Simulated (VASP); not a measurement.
# C in VASP: single point with PBEsol+D3(BJ)

Aim: the single point of C with PBEsol+D3(BJ).

Program: VASP 6.6.1. These are calculated values, not measurements. Logs are shortened: lines on timing, memory, paths and dates and some standing lists are left out, and cuts for length are marked.

## Step 1: The cell of the first run

The cell holds a sheet with vacuum, 2 atoms: a = 2.459 Å, b = 2.459 Å, c = 23.800 Å, α = 90.00°, β = 90.00°, γ = 120.00°.

## Step 2: Single point, PBEsol+D3(BJ)

INCAR

```
SYSTEM = C
PREC = Accurate
ENCUT = 520
EDIFF = 1E-6
ISMEAR = 0
SIGMA = 0.03
LREAL = .False.
LASPH = .True.
NELM = 120
ALGO = Normal
ISIF = 2
LWAVE = .False.
LCHARG = .False.
LDIPOL = .True.
IDIPOL = 3
DIPOL = 0.5 0.5 0.294
GGA = PS
IVDW = 12
NBANDS = 11
GGA_COMPAT = .False.
NELMDL = -8
```

KPOINTS

```
Automatic mesh
0
Gamma
  18 18 1
  0 0 0
```

POSCAR

```
C
1.0
    2.4585560062      0.0000000000      0.0000000000
   -1.2292780031      2.1291719580      0.0000000000
    0.0000000000      0.0000000000     23.8000000000
C
2
Direct
    0.3333333333      0.6666666667      0.2941176471
    0.6666666667      0.3333333333      0.2941176471
```

Potentials or basis: VASP PAW PBE potentials, release 64 (C).

Run with:

```
cat potpaw_PBE.64/C/POTCAR > POTCAR
mpirun -np 1 vasp_std > vasp.out
```

OUTCAR:

```text
SYSTEM = C
   PREC = Accurate
   ENCUT = 520
   EDIFF = 1E-6
   ISMEAR = 0
   LREAL = .False.
   LASPH = .True.
   NELM = 120
   ISIF = 2
   GGA = PS
   IVDW = 12
   NELMDL = -8
 IVDW          = 12

 ion  position               nearest neighbor table
   1  0.333  0.667  0.294-   2 1.42   2 1.42   2 1.42
   2  0.667  0.333  0.294-   1 1.42   1 1.42   1 1.42

  LATTYP: Found a hexagonal cell.
 ALAT       =     2.4585560062
 C/A-ratio  =     9.6804790861

  Lattice vectors:

 A1 = (   2.4585560062,   0.0000000000,   0.0000000000)
 A2 = (  -1.2292780031,   2.1291719580,   0.0000000000)
 A3 = (   0.0000000000,   0.0000000000,  23.8000000000)

Analysis of symmetry for initial positions (statically):
=====================================================================
 Subroutine PRICEL returns:
 Original cell was already a primitive cell.

 Routine SETGRP: Setting up the symmetry group for a
 hexagonal supercell.

 Subroutine GETGRP returns: Found 24 space group operations
 (whereof 12 operations were pure point group operations)
 out of a pool of 24 trial point group operations.

The static configuration has the point symmetry C_6v.
 The point group associated with its full space group is D_6h.

Analysis of symmetry for dynamics (positions and initial velocities):
=====================================================================
 Subroutine PRICEL returns:
 Original cell was already a primitive cell.

 Routine SETGRP: Setting up the symmetry group for a
 hexagonal supercell.

 Subroutine GETGRP returns: Found 24 space group operations
 (whereof 12 operations were pure point group operations)
 out of a pool of 24 trial point group operations.

The dynamic configuration has the point symmetry C_6v.
 The point group associated with its full space group is D_6h.

 Subroutine INISYM returns: Found 24 space group operations
 (whereof 12 operations are pure point group operations),
 and found     1 'primitive' translations

----------------------------------------------------------------------------------------

                                     Primitive cell

  volume of cell :     124.5856

  direct lattice vectors                    reciprocal lattice vectors
     2.458556006  0.000000000  0.000000000     0.406742819  0.234833076  0.000000000
    -1.229278003  2.129171958  0.000000000     0.000000000  0.469666152  0.000000000
[... 99 lines left out ...]
   EFERMI =   0.00;   METHOD = LEGACY
   ISMEAR =     0;   SIGMA  =   0.03  broadening in eV -4-tet -1-fermi 0-gaus
   EFERMI_NEDOS =   21; number of points for ismear=-14 and -15
   IALGO  =     38    algorithm
   IMIX   =      4    mixing-type and parameters
     AMIX     =   0.40;   BMIX     =  1.00
     AMIX_MAG =   1.60;   BMIX_MAG =  1.00
  volume/ion in A,a.u.               =      62.29       420.37
  Fermi-wavevector in a.u.,A,eV,Ry     =   0.655565  1.238838  5.847309  0.429765
  Thomas-Fermi vector in A             =   1.726480
   LORBIT       =      0    0 simple, 1 ext, 2 COOP (PROOUT), +10 PAW based schemes
   GGA     = PS    functional components
   LHFCALC =     F    Hartree Fock is set to
   AEXX    =    0.0000 exact exchange contribution
   IVDW    =    12    specifies the selected vdW correction
   LEPSILON=     F    determine dielectric tensor
   LRPA    =     F    only Hartree local field effects (RPA)
 non-spin polarized calculation
 Gauss-broadening in eV      SIGMA  =   0.03
  energy-cutoff  :      520.00
  volume of cell :      124.59
 maximum number of plane-waves:      3406
   NGX =  9   NGY =  9   NGZ = 89

 dipolmoment           0.000000      0.000000     -0.000000 electrons x Angstroem

 number of electron       7.9999997 magnetization

 dipolmoment           0.000000      0.000000      0.000002 electrons x Angstroem

 Free energy of the ion-electron system (eV)
  ---------------------------------------------------
  ext. energy  EPLUGINS =         0.00000000
  ---------------------------------------------------
  free energy    TOTEN  =       -19.28207963 eV

  energy without entropy =      -19.28187067  energy(sigma->0) =      -19.28197515

 E-fermi :  -3.0339     XC(G=0):  -1.8289

 val. band max:       -3.0339367826   @ k =   0.3333   0.3333   0.0000
 cond. band min:      -3.0339367775   @ k =   0.3333   0.3333   0.0000
 fundamental gap:      0.0000000051
 Fermi energy:        -3.0339367801

 k-point     1 :       0.0000    0.0000    0.0000
  band No.  band energies     occupation
      1     -22.5908      2.00000
      2     -10.7439      2.00000
      3      -6.0367      2.00000
      4      -6.0367      2.00000
      5       0.3420      0.00000
      6       1.1172      0.00000
      7       1.3453      0.00000
      8       1.9500      0.00000
      9       2.2831      0.00000
     10       3.4048      0.00000
     11       3.8362      0.00000
[... 309 lines left out ...]
 k-point    24 :       0.3889    0.1111    0.0000
  band No.  band energies     occupation
      1     -17.8665      2.00000
      2     -15.2592      2.00000
      3     -10.2914      2.00000
      4      -5.5928      2.00000
      5      -0.9021      0.00000
      6       5.6724      0.00000
      7       6.9499      0.00000
      8       7.7533      0.00000
      9       8.1939      0.00000
     10       8.6778      0.00000
     11       9.0725      0.00000

 [... further k-points ...]

------------------------ aborting loop because EDIFF is reached ----------------------------------------

 vacuum level on the upper side and lower side of the slab       (xc-potential included)        -0.010        -0.010

 Edisp (eV)   -0.09822

 E8    (eV) :    -0.0505

  FORCE on cell =-STRESS in cart. coord.  units (eV):
  Direction    XX          YY          ZZ          XY          YZ          ZX
  --------------------------------------------------------------------------------------
  -------------------------------------------------------------------------------------
  Total       0.11220     0.11220    -0.01065    -0.00000    -0.00000     0.00000
  in kB       1.44284     1.44284    -0.13690    -0.00000    -0.00000     0.00000
  external pressure =        0.92 kB  Pullay stress =        0.00 kB

 VOLUME and BASIS-vectors are now :
 -----------------------------------------------------------------------------
  energy-cutoff  :      520.00
  volume of cell :      124.59
      direct lattice vectors                 reciprocal lattice vectors
     2.458556006  0.000000000  0.000000000     0.406742819  0.234833076  0.000000000
    -1.229278003  2.129171958  0.000000000     0.000000000  0.469666152  0.000000000
     0.000000000  0.000000000 23.800000000     0.000000000  0.000000000  0.042016807

 POSITION                                       TOTAL-FORCE (eV/Angst)
 -----------------------------------------------------------------------------------
     -0.00000      1.41945      7.00000        -0.000000      0.000000     -0.000000
      1.22928      0.70972      7.00000         0.000000      0.000000      0.000000
 -----------------------------------------------------------------------------------
    total drift:                                0.000000      0.000000      0.000019

  FREE ENERGIE OF THE ION-ELECTRON SYSTEM (eV)
  ---------------------------------------------------
  free  energy   TOTEN  =       -19.3802959976 eV

  energy  without entropy=      -19.3800870385  energy(sigma->0) =      -19.38019152

 vacuum level on the upper side and lower side of the slab         1.261         1.261
```

OSZICAR:

```text
N       E                     dE             d eps       ncg     rms          rms(c)
DAV:   1     0.498257229455E+02    0.49826E+02   -0.32631E+03   854   0.512E+02
[... 14 lines left out ...]
DAV:  16    -0.192813090321E+02   -0.31181E-03   -0.24172E-05  1067   0.240E-02    0.807E-03
DAV:  17    -0.192818956548E+02   -0.58662E-03   -0.74036E-05   936   0.295E-02    0.701E-03
DAV:  18    -0.192820425276E+02   -0.14687E-03   -0.98663E-06   944   0.106E-02    0.250E-03
DAV:  19    -0.192820638191E+02   -0.21292E-04   -0.12742E-06   973   0.434E-03    0.192E-03
DAV:  20    -0.192820772451E+02   -0.13426E-04   -0.21932E-07   945   0.198E-03    0.243E-04
DAV:  21    -0.192820786807E+02   -0.14356E-05   -0.58275E-09  1015   0.379E-04    0.169E-04
DAV:  22    -0.192820796320E+02   -0.95127E-06   -0.10521E-08   904   0.307E-04
   1 F= -.19380296E+02 E0= -.19380192E+02  d E =-.208959E-03
```

It took 90 s on 1 thread of Intel Xeon 8481C, shared host; peak memory 0.24 GiB.

Results:

```yaml
Free_energy: -19.3803 eV
Band_gap_on_the_k_mesh: zero (filled and empty bands touch)
Dispersion_energy_per_atom: -0.049 eV
```

Caveat: the PAW data sets were made with another functional, which shifts forces and pressure a little.
